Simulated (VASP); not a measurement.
# Lu5N (P6/mmm) in VASP: relaxation of cell and atoms with PBE

Aim: the relaxation of cell and atoms of Lu5N with PBE.

Program: VASP 6.6.1. These are calculated values, not measurements. Logs are shortened: lines on timing, memory, paths and dates and some standing lists are left out, and cuts for length are marked.

## Step 1: The cell of the first run

Symmetry: P6/mmm, No. 191, hexagonal system. Conventional cell: a = 5.448 Å, b = 5.448 Å, c = 5.829 Å, α = 90.00°, β = 90.00°, γ = 120.00°. Within 3.8 Å of Lu (site symmetry 3m) lie 8 Lu at 2.86 to 3.46 Å and 3 N at 3.48 Å. Within 3.8 Å of Lu (site symmetry 6/mmm) lie 2 N at 2.91 Å and 12 Lu at 3.46 Å. Within 3.8 Å of N (site symmetry 6/mmm) lie 14 Lu at 2.91 to 3.48 Å.

The cell was generated, and may not be a known phase.

## Step 2: Relaxation of cell and atoms, PBE

Input file INCAR:

```
  ALGO = Normal
  EDIFF = 1E-6
  EDIFFG = -0.04
  ENCUT = 600
  GGA = PE
  IBRION = 2
  ISIF = 3
  ISMEAR = 0
  LASPH = True
  LCHARG = False
  LREAL = False
  LWAVE = False
  NELM = 80
  NSW = 90
  PREC = Accurate
  SIGMA = 0.1
```

Input file KPOINTS:

```
k-points
0
Gamma
  6 6 4
```

Input file POSCAR:

```
Lu5N
1.0
    5.4475220768      0.0000000000      0.0000000000
   -2.7237610384      4.7176925062      0.0000000000
    0.0000000000      0.0000000000      5.8290797774
Lu N
5 1
Direct
    0.3333333333      0.6666666667      0.7544208740
    0.6666666667      0.3333333333      0.7544208740
    0.6666666667      0.3333333333      0.2455791260
    0.3333333333      0.6666666667      0.2455791260
    0.0000000000      0.0000000000      0.0000000000
    0.0000000000      0.0000000000      0.5000000000
```

Potentials or basis: VASP PAW PBE potentials, release 64 (Lu, N).

Run with:

```sh
$ cat potpaw_PBE.64/Lu/POTCAR potpaw_PBE.64/N/POTCAR > POTCAR
$ mpirun -np 1 vasp_std > vasp.out
```

OUTCAR:

```text
EDIFF = 1E-6
   EDIFFG = -0.04
   ENCUT = 600
   GGA = PE
   IBRION = 2
   ISIF = 3
   ISMEAR = 0
   LASPH = True
   LREAL = False
   NELM = 80
   NSW = 90
   PREC = Accurate

 ion  position               nearest neighbor table
   1  0.333  0.667  0.754-   4 2.86   4 2.97   2 3.15   2 3.15   2 3.15   5 3.46   5 3.46   5 3.46

   2  0.667  0.333  0.754-   3 2.86   3 2.97   1 3.15   1 3.15   1 3.15   5 3.46   5 3.46   5 3.46

   3  0.667  0.333  0.246-   2 2.86   2 2.97   4 3.15   4 3.15   4 3.15   5 3.46   5 3.46   5 3.46

   4  0.333  0.667  0.246-   1 2.86   1 2.97   3 3.15   3 3.15   3 3.15   5 3.46   5 3.46   5 3.46

   5  0.000  0.000  0.000-   1 3.46   2 3.46   3 3.46   4 3.46   2 3.46   3 3.46   1 3.46   4 3.46
                             2 3.46   3 3.46   1 3.46   4 3.46
   6  0.000  0.000  0.500-

  LATTYP: Found a hexagonal cell.
 ALAT       =     5.4475220768
 C/A-ratio  =     1.0700424331

  Lattice vectors:

 A1 = (   5.4475220768,   0.0000000000,   0.0000000000)
 A2 = (  -2.7237610384,   4.7176925062,   0.0000000000)
 A3 = (   0.0000000000,   0.0000000000,   5.8290797774)

Analysis of symmetry for initial positions (statically):
=====================================================================
 Subroutine PRICEL returns:
 Original cell was already a primitive cell.

 Routine SETGRP: Setting up the symmetry group for a
 hexagonal supercell.

 Subroutine GETGRP returns: Found 24 space group operations
 (whereof 24 operations were pure point group operations)
 out of a pool of 24 trial point group operations.

The static configuration has the point symmetry D_6h.

Analysis of symmetry for dynamics (positions and initial velocities):
=====================================================================
 Subroutine PRICEL returns:
 Original cell was already a primitive cell.

 Routine SETGRP: Setting up the symmetry group for a
 hexagonal supercell.

 Subroutine GETGRP returns: Found 24 space group operations
 (whereof 24 operations were pure point group operations)
 out of a pool of 24 trial point group operations.

The dynamic configuration has the point symmetry D_6h.

 Subroutine INISYM returns: Found 24 space group operations
 (whereof 24 operations are pure point group operations),
 and found     1 'primitive' translations

----------------------------------------------------------------------------------------

                                     Primitive cell

  volume of cell :     149.8058
[... 102 lines left out ...]
   TEBEG  =    0.0;   TEEND  =   0.0 temperature during run
   PSTRESS=    0.0 pullay stress
   NELECT =     130.0000    total number of electrons
   NUPDOWN=      -1.0000    fix difference up-down
   EMIN   =  10.00;   EMAX   =-10.00  energy-range for DOS
   EFERMI =   0.00;   METHOD = LEGACY
   ISMEAR =     0;   SIGMA  =   0.10  broadening in eV -4-tet -1-fermi 0-gaus
   EFERMI_NEDOS =   21; number of points for ismear=-14 and -15
   IALGO  =     38    algorithm
   IMIX   =      4    mixing-type and parameters
     AMIX     =   0.40;   BMIX     =  1.00
     AMIX_MAG =   1.60;   BMIX_MAG =  1.00
  volume/ion in A,a.u.               =      24.97       168.49
  Fermi-wavevector in a.u.,A,eV,Ry     =   1.561516  2.950837 33.175519  2.438332
  Thomas-Fermi vector in A             =   2.664570
   LORBIT       =      0    0 simple, 1 ext, 2 COOP (PROOUT), +10 PAW based schemes
   GGA     = PE    functional components
   LHFCALC =     F    Hartree Fock is set to
   AEXX    =    0.0000 exact exchange contribution
   IVDW    =     0    specifies the selected vdW correction
   LEPSILON=     F    determine dielectric tensor
   LRPA    =     F    only Hartree local field effects (RPA)
 conjugate gradient relaxation of ions
 non-spin polarized calculation
 Gauss-broadening in eV      SIGMA  =   0.10
  energy-cutoff  :      600.00
  volume of cell :      149.81
 maximum number of plane-waves:      5044
 NGX is ok and might be reduce to    48

--------------------------------------- Ionic step        1  -------------------------------------------

 number of electron     129.9999970 magnetization

 Free energy of the ion-electron system (eV)
  ---------------------------------------------------
  ext. energy  EPLUGINS =         0.00000000
  ---------------------------------------------------
  free energy    TOTEN  =       -25.95613913 eV

  energy without entropy =      -25.90699938  energy(sigma->0) =      -25.93156926

------------------------ aborting loop because EDIFF is reached ----------------------------------------

  FORCE on cell =-STRESS in cart. coord.  units (eV):
  Direction    XX          YY          ZZ          XY          YZ          ZX
  --------------------------------------------------------------------------------------
  -------------------------------------------------------------------------------------
  Total        0.6747504      0.6747504      0.6666312      0.0000000     -0.0000000      0.0000000
  in kB        7.2164746      7.2164746      7.1296393      0.0000000     -0.0000000      0.0000000
  external PRESSURE =       7.1875295 kB  Pullay stress =       0.0000000 kB
[... 227 lines left out ...]
--------------------------------------- Ionic step        7  -------------------------------------------

 number of electron     130.0000004 magnetization

 Free energy of the ion-electron system (eV)
  ---------------------------------------------------
  ext. energy  EPLUGINS =         0.00000000
  ---------------------------------------------------
  free energy    TOTEN  =       -25.96695384 eV

  energy without entropy =      -25.91665837  energy(sigma->0) =      -25.94180610

 E-fermi :   2.3495     XC(G=0): -10.7335

 val. band max:        2.3318804821   @ k =   0.5000   0.0000   0.2500
 cond. band min:       2.3650781990   @ k =   0.3333   0.0000   0.0000
 fundamental gap:      0.0331977170
 Fermi energy:         2.3495083985

 k-point     1 :       0.0000    0.0000    0.0000
  band No.  band energies     occupation
      1     -54.1630      2.00000
      2     -54.1126      2.00000
      3     -54.0808      2.00000
      4     -54.0803      2.00000
      5     -54.0344      2.00000
      6     -25.4343      2.00000
[... 1669 lines left out ...]
     76       5.4311      0.00000
     77       5.4311      0.00000
 [bands above 77 left out]

------------------------ aborting loop because EDIFF is reached ----------------------------------------

  FORCE on cell =-STRESS in cart. coord.  units (eV):
  Direction    XX          YY          ZZ          XY          YZ          ZX
  --------------------------------------------------------------------------------------
  -------------------------------------------------------------------------------------
  Total       -0.1720975     -0.1720975     -0.1112996      0.0000000     -0.0000000      0.0000000
  in kB       -1.8146461     -1.8146461     -1.1735757      0.0000000     -0.0000000      0.0000000
  external PRESSURE =      -1.6009560 kB  Pullay stress =       0.0000000 kB
[... 21 lines left out ...]
  FREE ENERGIE OF THE ION-ELECTRON SYSTEM (eV)
  ---------------------------------------------------
  free  energy   TOTEN  =       -25.9669538378 eV

  energy  without entropy=      -25.9166583710  energy(sigma->0) =      -25.94180610

 reached required accuracy - stopping structural energy minimisation
```

Run time: 20 min. Hardware: 1 thread of Intel Xeon 6975P-C (Granite Rapids), shared host; peak memory 0.52 GiB.

Results:

* Free energy: -25.9670 eV
* Relaxed volume: 25.32 Å³/atom
* Relaxed cell: a = 5.472 Å, b = 5.472 Å, c = 5.859 Å, α = 90.00°, β = 90.00°, γ = 120.00°
* Space group after relaxing (to 0.1 Å): P6/mmm (No. 191)
* Energy gained by relaxing: 1.8 meV/atom
* Ionic steps: 7
* Pressure after relaxing: -0.2 GPa
* Largest force after relaxing: 0.032 eV/Å
* Band gap on the k mesh: zero (bands 65 and 66 overlap by 0.46 eV)

Forces in eV/Å, atoms in the order of the input:
```
Lu   0.000  0.000 -0.032
Lu   0.000  0.000 -0.032
Lu   0.000  0.000  0.032
Lu   0.000  0.000  0.032
Lu   0.000  0.000  0.000
N    0.000  0.000  0.000
```

The path:
```
step  energy change (eV)  largest force (eV/Å)  pressure (GPa)  volume (Å³)
   1              0.0000                0.2412            0.72       149.81
   2             -0.0104                0.0422           -0.41       152.25
   3             -0.0103                0.0664           -0.15       151.94
   4             -0.0103                0.0629            0.02       151.98
   5             -0.0104                0.0523           -0.02       152.12
   6             -0.0104                0.0474           -0.03       152.18
   7             -0.0108                0.0319           -0.16       151.95
```

Final structure:
```cif
data_structure
_symmetry_space_group_name_H-M 'P 1'
_symmetry_Int_Tables_number 1
_cell_length_a 5.4721
_cell_length_b 5.4721
_cell_length_c 5.8593
_cell_angle_alpha 90.000
_cell_angle_beta 90.000
_cell_angle_gamma 120.000
_cell_volume 151.95
loop_
_atom_site_label
_atom_site_type_symbol
_atom_site_fract_x
_atom_site_fract_y
_atom_site_fract_z
_atom_site_occupancy
Lu1 Lu 0.33333 0.66667 0.75221 1
Lu2 Lu 0.66667 0.33333 0.75221 1
Lu3 Lu 0.66667 0.33333 0.24779 1
Lu4 Lu 0.33333 0.66667 0.24779 1
Lu5 Lu 0.00000 0.00000 0.00000 1
N1 N 0.00000 0.00000 0.50000 1
```

Caveat: spin-orbit coupling is left out, which moves the levels of the heavy elements.

The gap in the log of VASP goes by the Fermi energy; the results here count the filled bands.